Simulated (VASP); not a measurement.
# WS2 (R3m) in VASP: a series of runs, part 2 of 2

VASP 6.6.1.

### 5 Relaxation of shape and atoms at fixed volume, PBEsol+D3(BJ) (volume scaled by 0.97)

INCAR reads:

```
SYSTEM = WS2
ALGO = Normal ; EDIFF = 1E-6
EDIFFG = -0.01 ; ENCUT = 600
GGA = PS ; IBRION = 2
ISIF = 4 ; ISMEAR = 0
IVDW = 12 ; LASPH = .TRUE.
LCHARG = .FALSE. ; LREAL = .FALSE.
LWAVE = .FALSE. ; NELM = 60
NSW = 50 ; PREC = Accurate
SIGMA = 0.02
```

KPOINTS reads:

```
k-points
0
G
  12 12 12
  0 0 0
```

POSCAR reads:

```
WS2
1.0
    1.5444366098      0.8916808925      5.7823842742
   -1.5444366098      0.8916808925      5.7823842742
    0.0000000000     -1.7833617849      5.7823842742
W S
1 2
Direct
    0.0006393566      0.0006393566      0.0006393566
    0.2445139228      0.2445139228      0.2445139228
    0.4235467206      0.4235467206      0.4235467206
```

Potentials or basis: VASP PAW PBE potentials, release 64 (W_sv, S).

Launch:

```console
$ cat potpaw_PBE.64/W_sv/POTCAR potpaw_PBE.64/S/POTCAR > POTCAR
$ mpirun -np 1 vasp_std > vasp.out
```

OUTCAR:

```text
SYSTEM = WS2
   EDIFF = 1E-6
   EDIFFG = -0.01
   ENCUT = 600
   GGA = PS
   IBRION = 2
   ISIF = 4
   ISMEAR = 0
   IVDW = 12
   LASPH = .TRUE.
   LREAL = .FALSE.
   NELM = 60
   NSW = 50
   PREC = Accurate
 IVDW          = 12

 ion  position               nearest neighbor table
   1  0.001  0.001  0.001-   2 2.36   2 2.36   2 2.36   3 2.37   3 2.37   3 2.37
   2  0.245  0.245  0.245-   1 2.36   1 2.36   1 2.36
   3  0.424  0.424  0.424-   1 2.37   1 2.37   1 2.37

  LATTYP: Found a trigonal (rhomboedric) cell.
 ALAT       =     6.0511442844
 COS(alpha) =     0.8697147789

  Lattice vectors:

 A1 = (   1.5444366098,   0.8916808925,   5.7823842742)
 A2 = (  -1.5444366098,   0.8916808925,   5.7823842742)
 A3 = (   0.0000000000,  -1.7833617849,   5.7823842742)

Analysis of symmetry for initial positions (statically):
=====================================================================
 Subroutine PRICEL returns:
 Original cell was already a primitive cell.

 Routine SETGRP: Setting up the symmetry group for a
 trigonal (rhombohedral) supercell.

 Subroutine GETGRP returns: Found  6 space group operations
 (whereof  6 operations were pure point group operations)
 out of a pool of 12 trial point group operations.

The static configuration has the point symmetry C_3v.

Analysis of symmetry for dynamics (positions and initial velocities):
=====================================================================
 Subroutine PRICEL returns:
 Original cell was already a primitive cell.

 Routine SETGRP: Setting up the symmetry group for a
 trigonal (rhombohedral) supercell.

 Subroutine GETGRP returns: Found  6 space group operations
 (whereof  6 operations were pure point group operations)
 out of a pool of 12 trial point group operations.

The dynamic configuration has the point symmetry C_3v.

 Subroutine INISYM returns: Found  6 space group operations
 (whereof  6 operations are pure point group operations),
 and found     1 'primitive' translations

----------------------------------------------------------------------------------------
[... 100 lines left out ...]
   NFREE  =      1    steps in history (QN), initial steepest desc. (CG)
   ISIF   =      4    stress and relaxation
   ISYM   =      2    0-nonsym 1-usesym 2-fastsym
   POTIM  = 0.5000    time-step for ionic-motion
   TEBEG  =    0.0;   TEEND  =   0.0 temperature during run
   PSTRESS=    0.0 pullay stress
   NELECT =      26.0000    total number of electrons
   NUPDOWN=      -1.0000    fix difference up-down
   EMIN   =  10.00;   EMAX   =-10.00  energy-range for DOS
   EFERMI =   0.00;   METHOD = LEGACY
   ISMEAR =     0;   SIGMA  =   0.02  broadening in eV -4-tet -1-fermi 0-gaus
   EFERMI_NEDOS =   21; number of points for ismear=-14 and -15
   IALGO  =     38    algorithm
   IMIX   =      4    mixing-type and parameters
     AMIX     =   0.40;   BMIX     =  1.00
     AMIX_MAG =   1.60;   BMIX_MAG =  1.00
  volume/ion in A,a.u.               =      15.93       107.48
  Fermi-wavevector in a.u.,A,eV,Ry     =   1.336555  2.525722 24.305150  1.786378
  Thomas-Fermi vector in A             =   2.465172
   LORBIT       =      0    0 simple, 1 ext, 2 COOP (PROOUT), +10 PAW based schemes
   GGA     = PS    functional components
   LHFCALC =     F    Hartree Fock is set to
   AEXX    =    0.0000 exact exchange contribution
   IVDW    =    12    specifies the selected vdW correction
   LEPSILON=     F    determine dielectric tensor
   LRPA    =     F    only Hartree local field effects (RPA)
 conjugate gradient relaxation of ions
 non-spin polarized calculation
 Gauss-broadening in eV      SIGMA  =   0.02
  energy-cutoff  :      600.00
  volume of cell :       47.78
 maximum number of plane-waves:      1613
   NGX = 25   NGY = 25   NGZ = 25

--------------------------------------- Ionic step        1  -------------------------------------------

 number of electron      26.0000000 magnetization

 Free energy of the ion-electron system (eV)
  ---------------------------------------------------
  ext. energy  EPLUGINS =         0.00000000
  ---------------------------------------------------
  free energy    TOTEN  =       -25.14806244 eV

  energy without entropy =      -25.14806244  energy(sigma->0) =      -25.14806244

------------------------ aborting loop because EDIFF is reached ----------------------------------------

 Edisp (eV)   -1.29385

 E8    (eV) :    -0.8398
[... 319 lines left out ...]
--------------------------------------- Ionic step        9  -------------------------------------------

 number of electron      26.0000000 magnetization

 Free energy of the ion-electron system (eV)
  ---------------------------------------------------
  ext. energy  EPLUGINS =         0.00000000
  ---------------------------------------------------
  free energy    TOTEN  =       -25.16491261 eV

  energy without entropy =      -25.16491261  energy(sigma->0) =      -25.16491261

 E-fermi :   9.3305     XC(G=0): -11.8047

 val. band max:        9.1315844155   @ k =   0.5000   0.5000   0.5000
 cond. band min:       9.7252360991   @ k =  -0.1667   0.1667   0.0000
 fundamental gap:      0.5936516836
 Fermi energy:         9.3305025899

 k-point     1 :       0.0000    0.0000    0.0000
  band No.  band energies     occupation
      1     -65.6742      2.00000
      2     -29.9984      2.00000
      3     -29.7517      2.00000
      4     -29.7517      2.00000
      5      -7.2903      2.00000
      6      -4.7862      2.00000
[... 457 lines left out ...]
      4     -29.9105      2.00000
      5      -4.5027      2.00000
      6      -4.2240      2.00000
[... 9 lines left out ...]
     16      11.8518      0.00000
     17      13.2971      0.00000

 [... further k-points ...]

------------------------ aborting loop because EDIFF is reached ----------------------------------------

 Edisp (eV)   -1.29527

 E8    (eV) :    -0.8409
[... 26 lines left out ...]
  FREE ENERGIE OF THE ION-ELECTRON SYSTEM (eV)
  ---------------------------------------------------
  free  energy   TOTEN  =       -26.4601802378 eV

  energy  without entropy=      -26.4601802378  energy(sigma->0) =      -26.46018024

 reached required accuracy - stopping structural energy minimisation
```

OSZICAR:

```text
N       E                     dE             d eps       ncg     rms          rms(c)
DAV:   1     0.212284223123E+03    0.21228E+03   -0.14621E+04  6426   0.172E+03
DAV:   2    -0.156180544099E+02   -0.22790E+03   -0.22416E+03  7728   0.412E+02
DAV:   3    -0.261764908687E+02   -0.10558E+02   -0.10438E+02  8262   0.793E+01
[... 64 lines left out ...]
DAV:   3    -0.251648907910E+02    0.46676E-06   -0.67357E-06  8733   0.266E-02
   8 F= -.26460167E+02 E0= -.26460167E+02  d E =0.835972E-05
       N       E                     dE             d eps       ncg     rms          rms(c)
DAV:   1    -0.251648975855E+02   -0.63277E-05   -0.12376E-03  7136   0.550E-01    0.211E-02
DAV:   2    -0.251649127528E+02   -0.15167E-04   -0.16771E-04  6468   0.109E-01    0.653E-03
DAV:   3    -0.251649126134E+02    0.13943E-06   -0.24611E-06  8083   0.161E-02
   9 F= -.26460180E+02 E0= -.26460180E+02  d E =-.493084E-05
```

It took 28 min on 1 thread of AMD EPYC 7R13 (Zen 3), shared host; peak memory 0.44 GiB.

Results:

```
Free energy                : -26.4602 eV
Energy gained by relaxing  : 6.1 meV/atom
Ionic steps                : 9
Pressure after relaxing    : 2.5 GPa
Band gap on the k mesh     : 0.59 eV, indirect (least direct gap 1.98 eV)
Dispersion energy per atom : -0.432 eV
```

Step by step:
| step | energy change (eV) | largest force (eV/Å) | pressure (GPa) | volume (Å³) |
| --- | --- | --- | --- | --- |
| 1 | 0.0000 | 0.5873 | 6.39 | 47.78 |
| 2 | -0.0122 | 0.1163 | 2.81 | 47.78 |
| 3 | -0.0132 | 0.0373 | 3.55 | 47.78 |
| 4 | -0.0176 | 0.0201 | 2.90 | 47.78 |
| 5 | -0.0182 | 0.0152 | 2.59 | 47.78 |
| 6 | -0.0183 | 0.0167 | 2.55 | 47.78 |
| 7 | -0.0183 | 0.0171 | 2.52 | 47.78 |
| 8 | -0.0183 | 0.0275 | 2.46 | 47.78 |
| 9 | -0.0183 | 0.0008 | 2.50 | 47.78 |

Final structure:
```
W S
1.0
     1.55244    0.89630    5.72290
    -1.55244    0.89630    5.72290
     0.00000   -1.79261    5.72290
W S
1 2
Direct
  0.00062 0.00062 0.00062
  0.24259 0.24259 0.24259
  0.42549 0.42549 0.42549
```

Caveat: the cell differs from its parent crystal (volume scaled by 0.97); the PAW data sets were made with another functional, which shifts forces and pressure a little; spin-orbit coupling is left out, which moves the levels of the heavy elements. A k mesh can miss the band edges.

### 6 Overview

```tsv
task	cell	cutoff (eV)	gap on the mesh (eV)	pressure (GPa)	largest force (eV/Å)
single point	a = 6.367 Å, angles 28.6°, 3 atoms	520	0.95	-2.7	0.02
single point	a = 6.560 Å, angles 27.8°, 3 atoms	520	1.11	-3.5	0.02
relaxation of shape and atoms at fixed volume	relaxed from a = 5.936 Å, angles 30.0°, 3 atoms	600	0.47	5.7	-
relaxation of shape and atoms at fixed volume	relaxed from a = 6.051 Å, angles 29.6°, 3 atoms	600	0.59	2.5	-
```

Alike in all rows: level PBEsol+D3(BJ); potentials or basis VASP PAW PBE potentials, release 64 (W_sv, S); no spin polarisation; k mesh 12 × 12 × 12; smearing gaussian 0.02 eV.

Caveats: the PAW data sets were made with another functional, which shifts forces and pressure a little; spin-orbit coupling is left out, which moves the levels of the heavy elements.

Total energies depend on the potentials used, so only differences within one code and one set of settings carry meaning.
